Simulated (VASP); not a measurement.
Set up this calculation in VASP 6.6.1, as the native input.

- Task: single point
- Functional: HSE06
- Potentials or basis: VASP PAW PBE potentials, release 64 (Hf_pv, O)
- Cutoff: 520 eV
- k mesh: 4 × 4 × 4
- Occupations: gaussian, width 0.01 eV
- Spin: no spin polarisation
- Dipole correction: no
- Grid for exact exchange (PRECFOCK): Fast
- Further INCAR settings: ALGO = Normal; EDIFF = 1e-07; NBANDS = 31
- Share of exact exchange: 0.25
- Screening parameter: 0.2079 1/Å

HfO2:

```
Hf O
1.0
     3.57669    0.00000    0.00000
     0.00000    3.57669    0.00000
     0.00000    0.00000    5.20222
Hf O
2 4
Direct
  0.50000 0.50000 0.50000
  0.00000 0.00000 0.00000
  0.00000 0.50000 0.69621
  0.50000 0.00000 0.80379
  0.50000 0.00000 0.30379
  0.00000 0.50000 0.19621
```

The input as run:

POSCAR

```
HfO2
1.0
    3.5766926651      0.0000000000      0.0000000000
    0.0000000000      3.5766926651      0.0000000000
    0.0000000000      0.0000000000      5.2022244069
Hf O
2 4
Direct
    0.5000000000      0.5000000000      0.5000000000
    0.0000000000      0.0000000000      0.0000000000
    0.0000000000      0.5000000000      0.6962101032
    0.5000000000      0.0000000000      0.8037898968
    0.5000000000      0.0000000000      0.3037898968
    0.0000000000      0.5000000000      0.1962101032
```

INCAR.step1

```
SYSTEM = HfO2
PREC = Accurate
ENCUT = 520
EDIFF = 1E-5
ISMEAR = 0
SIGMA = 0.01
LREAL = .FALSE.
LASPH = .TRUE.
NELM = 60
ALGO = Normal
ISIF = 2
LWAVE = .TRUE.
LCHARG = .FALSE.
NBANDS = 31
GGA = PE
KPAR = 2
```

INCAR.step2

```
SYSTEM = HfO2
PREC = Accurate
ENCUT = 520
EDIFF = 1E-7
ISMEAR = 0
SIGMA = 0.01
LREAL = .FALSE.
LASPH = .TRUE.
NELM = 60
ALGO = Normal
ISIF = 2
LWAVE = .FALSE.
LCHARG = .FALSE.
GGA = PE
LHFCALC = .TRUE.
HFSCREEN = 0.2079
PRECFOCK = Fast
NBANDS = 31
ISTART = 1
KPAR = 2
```

KPOINTS

```
regular mesh
0
G
  4 4 4
  0 0 0
```

Potentials or basis: VASP PAW PBE potentials, release 64 (Hf_pv, O).

Launch:

```console
$ cat potpaw_PBE.64/Hf_pv/POTCAR potpaw_PBE.64/O/POTCAR > POTCAR
$ cp INCAR.step1 INCAR
$ mpirun -np 2 vasp_std > vasp.out
$ cp INCAR.step2 INCAR
$ mpirun -np 2 vasp_std > vasp.out
```

Results of the run:

The pressure is -4.6 GPa and the largest force is 0.054 eV/Å. The band gap on the k mesh is 6.30 eV (least direct gap 6.38 eV).

Caveat: the k points lie up to 0.44 Å⁻¹ apart; the PAW data sets were made with another functional, which shifts forces and pressure a little; spin-orbit coupling is left out, which moves the levels of the heavy elements.

Wall time 21 min on 2 MPI ranks on AMD EPYC 7R13 Processor (Zen 3), on a shared host, peak memory 0.28 GiB a rank.
